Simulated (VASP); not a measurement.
# Si (a cell with a defect) in VASP: a series of runs

The runs below take Si (a cell with a defect) through single point, with PBE.

All numbers are computed with VASP 6.6.1; they aren't measurements. Logs are shortened: lines on timing, memory, paths and dates and some standing lists are left out, and cuts for length are marked.

## 1. The cell of the first run

The cell holds a defect, 17 atoms: a = 7.679 Å, b = 7.679 Å, c = 7.679 Å, α = 60.00°, β = 60.00°, γ = 60.00°.

## 2. Single point, PBE

Contents of INCAR:

```
SYSTEM = Si
  ALGO = Normal
  EDIFF = 1E-6
  ENCUT = 400
  GGA = PE
  GGA_COMPAT = .FALSE.
  ISIF = 2
  ISMEAR = 0
  LASPH = .TRUE.
  LCHARG = .TRUE.
  LELF = .TRUE.
  LREAL = .FALSE.
  LVHAR = .TRUE.
  LWAVE = .FALSE.
  NBANDS = 48
  NELM = 120
  PREC = Accurate
  SIGMA = 0.05
```

Contents of KPOINTS:

```
k-points
0
G
  2 2 2
  0 0 0
```

Contents of POSCAR:

```
Si
1.0
    0.0000000000      5.4300000000      5.4300000000
    5.4300000000      0.0000000000      5.4300000000
    5.4300000000      5.4300000000      0.0000000000
Si
17
Direct
   -0.0392344964      0.0041368965      0.0173412301
    0.1239701942      0.1182392819      0.1335985707
    0.0090181408     -0.0262791222      0.5080999103
    0.1240172907      0.1181650630      0.6230864415
    0.0028261229      0.4904354387      0.0036971741
    0.1075926055      0.6296828355      0.1309095509
    0.0027962145      0.4904116131      0.5020914523
    0.1331564696      0.6011150803      0.6323969996
    0.5175679357      0.0038569619      0.0171240815
    0.6021014193      0.1942575386      0.1008033380
    0.5181843379      0.0042025149      0.4594999485
    0.6345546524      0.1181064391      0.6231088638
    0.4749085641      0.5757257624     -0.0258594646
    0.6316381574      0.6294981202      0.1309405256
    0.5045240420      0.4903559109      0.5021049459
    0.6315769947      0.6297716547      0.6068755322
    0.3368055249      0.9902452707      0.8356621397
```

Potentials or basis: VASP PAW PBE potentials, release 64 (Si).

Command:

```sh
$ cat potpaw_PBE.64/Si/POTCAR > POTCAR
$ mpirun -np 1 vasp_std > vasp.out
```

OUTCAR:

```text
SYSTEM = Si
   EDIFF = 1E-6
   ENCUT = 400
   GGA = PE
   ISIF = 2
   ISMEAR = 0
   LASPH = .TRUE.
   LREAL = .FALSE.
   NELM = 120
   PREC = Accurate

 ion  position               nearest neighbor table
   1  0.961  0.004  0.017-  10 2.30   6 2.35  17 2.47   2 2.48   4 2.48
   2  0.124  0.118  0.134-   5 2.33   3 2.35  17 2.40   9 2.48   1 2.48
   3  0.009  0.974  0.508-   8 2.34   4 2.35  12 2.35   2 2.35
   4  0.124  0.118  0.623-   7 2.33   3 2.35  17 2.40  11 2.48   1 2.48
   5  0.003  0.490  0.004-   8 2.33  14 2.33   6 2.33   2 2.33
   6  0.108  0.630  0.131-   7 2.33   5 2.33  13 2.35   1 2.35
   7  0.003  0.490  0.502-   8 2.33   6 2.33  16 2.33   4 2.33
   8  0.133  0.601  0.632-   5 2.33  15 2.33   7 2.33   3 2.34
   9  0.518  0.004  0.017-  10 2.30  14 2.35  17 2.47   2 2.48  12 2.48
  10  0.602  0.194  0.101-   1 2.30   9 2.30  11 2.30  13 2.39
  11  0.518  0.004  0.459-  10 2.30  16 2.35  17 2.47  12 2.48   4 2.48
  12  0.635  0.118  0.623-  15 2.33   3 2.35  17 2.40  11 2.48   9 2.48
  13  0.475  0.576  0.974-  16 2.35   6 2.35  14 2.35  10 2.39  17 2.60
  14  0.632  0.629  0.131-  15 2.33   5 2.33  13 2.35   9 2.35
  15  0.505  0.490  0.502-   8 2.33  14 2.33  16 2.33  12 2.33
  16  0.632  0.630  0.607-   7 2.33  15 2.33  13 2.35  11 2.35
  17  0.337  0.990  0.836-   4 2.40  12 2.40   2 2.40   9 2.47   1 2.47  11 2.47  13 2.60

  LATTYP: Found a face centered cubic cell.
 ALAT       =    10.8600000000

  Lattice vectors:

 A1 = (   0.0000000000,   5.4300000000,   5.4300000000)
 A2 = (   5.4300000000,   0.0000000000,   5.4300000000)
 A3 = (   5.4300000000,   5.4300000000,   0.0000000000)

Analysis of symmetry for initial positions (statically):
=====================================================================
 Subroutine PRICEL returns:
 Original cell was already a primitive cell.

 Routine SETGRP: Setting up the symmetry group for a
 face centered cubic supercell.

 Subroutine GETGRP returns: Found  1 space group operations
 (whereof  1 operations were pure point group operations)
 out of a pool of 48 trial point group operations.

The static configuration has the point symmetry C_1 .

Analysis of symmetry for dynamics (positions and initial velocities):
=====================================================================
 Subroutine PRICEL returns:
 Original cell was already a primitive cell.

 Routine SETGRP: Setting up the symmetry group for a
 face centered cubic supercell.

 Subroutine GETGRP returns: Found  1 space group operations
 (whereof  1 operations were pure point group operations)
 out of a pool of 48 trial point group operations.

The dynamic configuration has the point symmetry C_1 .

 Subroutine INISYM returns: Found  1 space group operations
 (whereof  1 operations are pure point group operations),
 and found     1 'primitive' translations

----------------------------------------------------------------------------------------

                                     Primitive cell

  volume of cell :     320.2060

  direct lattice vectors                    reciprocal lattice vectors
     0.000000000  5.430000000  5.430000000    -0.092081031  0.092081031  0.092081031
     5.430000000  0.000000000  5.430000000     0.092081031 -0.092081031  0.092081031
     5.430000000  5.430000000  0.000000000     0.092081031  0.092081031 -0.092081031

  length of vectors
     7.679179644  7.679179644  7.679179644     0.159489025  0.159489025  0.159489025

  position of ions in fractional coordinates (direct lattice)
     0.960765504  0.004136897  0.017341230
     0.123970194  0.118239282  0.133598571
     0.009018141  0.973720878  0.508099910
     0.124017291  0.118165063  0.623086441
     0.002826123  0.490435439  0.003697174
     0.107592606  0.629682835  0.130909551
[... 9 lines left out ...]
     0.631576995  0.629771655  0.606875532
     0.336805525  0.990245271  0.835662140

  ion indices of the primitive-cell ions
   primitive index   ion index
                 1           1
                 2           2
                 3           3
                 4           4
                 5           5
                 6           6
[... 9 lines left out ...]
                16          16
                17          17

----------------------------------------------------------------------------------------

 KPOINTS: k-points

Automatic generation of k-mesh.
 Grid dimensions read from file:
 generate k-points for:    2    2    2

 Generating k-lattice:

  Cartesian coordinates                     Fractional coordinates (reciprocal lattice)
    -0.046040516  0.046040516  0.046040516     0.500000000  0.000000000  0.000000000
     0.046040516 -0.046040516  0.046040516     0.000000000  0.500000000  0.000000000
     0.046040516  0.046040516 -0.046040516     0.000000000  0.000000000  0.500000000

  Length of vectors
     0.079744512  0.079744512  0.079744512

  Shift w.r.t. Gamma in fractional coordinates (k-lattice)
     0.000000000  0.000000000  0.000000000

 Subroutine IBZKPT returns following result:
 ===========================================

 Found      8 irreducible k-points:

 Following reciprocal coordinates:
            Coordinates               Weight
  0.000000  0.000000  0.000000      1.000000
  0.500000  0.000000  0.000000      1.000000
  0.000000  0.500000  0.000000      1.000000
  0.000000  0.000000  0.500000      1.000000
  0.500000  0.500000  0.500000      1.000000
  0.500000  0.500000  0.000000      1.000000
  0.000000  0.500000  0.500000      1.000000
  0.500000  0.000000  0.500000      1.000000
   k-points           NKPTS =      8   k-points in BZ     NKDIM =      8   number of bands    NBANDS=     48
   number of dos      NEDOS =    301   number of ions     NIONS =     17
   total plane-waves  NPLWV = 125000
   dimension x,y,z NGX =    50 NGY =   50 NGZ =   50
   dimension x,y,z NGXF=   100 NGYF=  100 NGZF=  100
   ions per type =              17
   NGX,Y,Z   is equivalent  to a cutoff of  10.82, 10.82, 10.82 a.u.
   NGXF,Y,Z  is equivalent  to a cutoff of  21.65, 21.65, 21.65 a.u.
 SYSTEM =  Si
   PREC   = accura    normal or accurate (medium, high low for compatibility)
   ISTART =      0    job   : 0-new  1-cont  2-samecut
   ICHARG =      2    charge: 1-file 2-atom 10-const
   ISPIN  =      1    spin polarized calculation?
   LNONCOLLINEAR =      F non collinear calculations
   LSORBIT =      F    spin-orbit coupling
   LASPH  =      T    aspherical Exc in radial PAW
   ENCUT  =  400.0 eV  29.40 Ry    5.42 a.u.  12.52 12.52 12.52*2*pi/ulx,y,z
   NELM   =    120;   NELMIN=  2; NELMDL= -5     # of ELM steps
   EDIFF  = 0.1E-05   stopping-criterion for ELM
   LREAL  =      F    real-space projection
   EDIFFG = 0.1E-04   stopping-criterion for IOM
   NSW    =      0    number of steps for IOM
   IBRION =     -1    ionic relax: 0-MD 1-quasi-New 2-CG
   NFREE  =      0    steps in history (QN), initial steepest desc. (CG)
   ISIF   =      2    stress and relaxation
   ISYM   =      2    0-nonsym 1-usesym 2-fastsym
   POTIM  = 0.5000    time-step for ionic-motion
   TEBEG  =    0.0;   TEEND  =   0.0 temperature during run
   PSTRESS=    0.0 pullay stress
   NELECT =      68.0000    total number of electrons
   NUPDOWN=      -1.0000    fix difference up-down
   EMIN   =  10.00;   EMAX   =-10.00  energy-range for DOS
   EFERMI =   0.00;   METHOD = LEGACY
   ISMEAR =     0;   SIGMA  =   0.05  broadening in eV -4-tet -1-fermi 0-gaus
   EFERMI_NEDOS =   21; number of points for ismear=-14 and -15
   IALGO  =     38    algorithm
   IMIX   =      4    mixing-type and parameters
     AMIX     =   0.40;   BMIX     =  1.00
     AMIX_MAG =   1.60;   BMIX_MAG =  1.00
  volume/ion in A,a.u.               =      18.84       127.11
  Fermi-wavevector in a.u.,A,eV,Ry     =   0.976715  1.845724 12.979587  0.953973
  Thomas-Fermi vector in A             =   2.107356
   LORBIT       =      0    0 simple, 1 ext, 2 COOP (PROOUT), +10 PAW based schemes
   GGA     = PE    functional components
   LHFCALC =     F    Hartree Fock is set to
   AEXX    =    0.0000 exact exchange contribution
   IVDW    =     0    specifies the selected vdW correction
   LEPSILON=     F    determine dielectric tensor
   LRPA    =     F    only Hartree local field effects (RPA)
 non-spin polarized calculation
 Gauss-broadening in eV      SIGMA  =   0.05
  energy-cutoff  :      400.00
  volume of cell :      320.21
 maximum number of plane-waves:      5817
   NGX = 25   NGY = 25   NGZ = 25

 number of electron      68.0000000 magnetization

 Free energy of the ion-electron system (eV)
  ---------------------------------------------------
  ext. energy  EPLUGINS =         0.00000000
  ---------------------------------------------------
  free energy    TOTEN  =       -87.70755852 eV

  energy without entropy =      -87.69579111  energy(sigma->0) =      -87.70167481

 E-fermi :   6.7864     XC(G=0):  -9.6956

 val. band max:        6.7314153371   @ k =   0.0000   0.0000   0.0000
 cond. band min:       6.7976644741   @ k =   0.0000   0.5000   0.5000
 fundamental gap:      0.0662491371
 Fermi energy:         6.7863987115

 k-point     1 :       0.0000    0.0000    0.0000
  band No.  band energies     occupation
      1      -6.2333      2.00000
      2      -3.8659      2.00000
      3      -3.5911      2.00000
      4      -3.5899      2.00000
      5      -3.4062      2.00000
      6      -2.7387      2.00000
[... 38 lines left out ...]
     45       8.4298      0.00000
     46       8.8837      0.00000

 k-point     2 :       0.5000    0.0000    0.0000
  band No.  band energies     occupation
      1      -5.7693      2.00000
      2      -4.9883      2.00000
      3      -3.6180      2.00000
      4      -3.3837      2.00000
      5      -3.2021      2.00000
      6      -3.0153      2.00000
[... 286 lines left out ...]
 k-point     8 :       0.5000    0.0000    0.5000
  band No.  band energies     occupation
      1      -5.6375      2.00000
      2      -4.7093      2.00000
      3      -4.0443      2.00000
      4      -3.8430      2.00000
      5      -3.7974      2.00000
      6      -3.6420      2.00000
[... 38 lines left out ...]
     45      10.2950      0.00000
     46      10.4015      0.00000
 [bands above 46 left out]

------------------------ aborting loop because EDIFF is reached ----------------------------------------

  FORCE on cell =-STRESS in cart. coord.  units (eV):
  Direction    XX          YY          ZZ          XY          YZ          ZX
  --------------------------------------------------------------------------------------
  -------------------------------------------------------------------------------------
  Total        8.6956059      8.7405265      8.7176463      0.9994771      1.0169893     -0.9845537
  in kB       43.5091850     43.7339487     43.6194658      5.0009665      5.0885903     -4.9262962
  external PRESSURE =      43.6208665 kB  Pullay stress =       0.0000000 kB

 VOLUME and BASIS-vectors are now :
 -----------------------------------------------------------------------------
  energy-cutoff  :      400.00
  volume of cell :      320.21
      direct lattice vectors                 reciprocal lattice vectors
     0.000000000  5.430000000  5.430000000    -0.092081031  0.092081031  0.092081031
     5.430000000  0.000000000  5.430000000     0.092081031 -0.092081031  0.092081031
     5.430000000  5.430000000  0.000000000     0.092081031  0.092081031 -0.092081031

 POSITION                                       TOTAL-FORCE (eV/Angst)
 -----------------------------------------------------------------------------------
      0.11663      5.31112      5.23942        -0.010779     -0.000253     -0.006720
      1.36748      1.39860      1.31520        -0.001935      0.001833     -0.003798
      8.04629      2.80795      5.33627        -0.003811      0.003145     -0.003493
      4.02500      4.05677      1.31505         0.002052      0.004701      0.000553
      2.68314      0.03542      2.67841         0.008885     -0.002153      0.005770
      4.13002      1.29507      4.00341        -0.000421      0.000906      0.012687
[... 9 lines left out ...]
      6.71499      6.72480      6.84912         0.004306     -0.001742      0.002018
      9.91468      6.36650      7.20589        -0.007019      0.001273     -0.004180
 -----------------------------------------------------------------------------------
    total drift:                                0.000122     -0.000102      0.000101

  FREE ENERGIE OF THE ION-ELECTRON SYSTEM (eV)
  ---------------------------------------------------
  free  energy   TOTEN  =       -87.7075585171 eV

  energy  without entropy=      -87.6957911060  energy(sigma->0) =      -87.70167481
```

Wall time 1.8 min (1 thread of Intel Xeon (Emerald Rapids), shared host); peak memory 0.34 GiB.

Results:

```
Free energy            : -87.7076 eV
Pressure               : 4.4 GPa
Largest force          : 0.016 eV/Å
Band gap on the k mesh : zero (bands 34 and 35 overlap by 0.08 eV)
```

Forces in eV/Å, atoms in the order of the input:
```
Si  -0.011  0.000 -0.007
Si  -0.002  0.002 -0.004
Si  -0.004  0.003 -0.003
Si   0.002  0.005  0.001
Si   0.009 -0.002  0.006
Si   0.000  0.001  0.013
Si   0.005 -0.004  0.003
Si  -0.008 -0.001 -0.001
Si   0.000  0.011  0.007
Si   0.010 -0.007  0.007
Si  -0.001  0.007 -0.011
Si   0.001 -0.001 -0.004
Si  -0.001  0.004 -0.004
Si  -0.005 -0.015 -0.005
Si   0.007 -0.001  0.004
Si   0.004 -0.002  0.002
Si  -0.007  0.001 -0.004
```

Caveat: the k points lie up to 0.50 Å⁻¹ apart.

(Continued in part 2 of 2.)

The gap in the log of VASP goes by the Fermi energy; the results here count the filled bands.